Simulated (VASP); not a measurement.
Here is a VASP 6.6.1 calculation.

Contents of INCAR:

```
  PREC = Accurate
  ENCUT = 400
  EDIFF = 1E-6
  ISMEAR = -1
  SIGMA = 0.05
  LREAL = False
  LASPH = True
  NELM = 120
  ALGO = Normal
  ISIF = 2
  LWAVE = False
  LCHARG = False
  LDIPOL = True
  IDIPOL = 3
  DIPOL = 0.5 0.5 0.462
  GGA = PE
  NBANDS = 11
  GGA_COMPAT = False
  NELMDL = -8
```

File KPOINTS:

```
regular mesh
0
Gamma
  12 12 1
```

Contents of POSCAR:

```
Ca
1.0
    3.8567296449      0.0000000000      0.0000000000
   -1.9283648225      3.3400258480      0.0000000000
    0.0000000000      0.0000000000     23.8000000000
Ca
1
Direct
    0.0000000000      0.0000000000      0.4621848740
```

Potentials or basis: VASP PAW PBE potentials, release 64 (Ca_sv).

Launch:

```console
$ cat potpaw_PBE.64/Ca_sv/POTCAR > POTCAR
$ mpirun -np 1 vasp_std > vasp.out
```

(1) What does it give for the band gap on the k mesh?

Answers

(1) zero (bands 5 and 6 overlap by 0.43 eV).

Run time: the PBE single point behind this took 96 s of wall time on one MPI rank of Intel Xeon 8481C. The host was shared with other jobs.
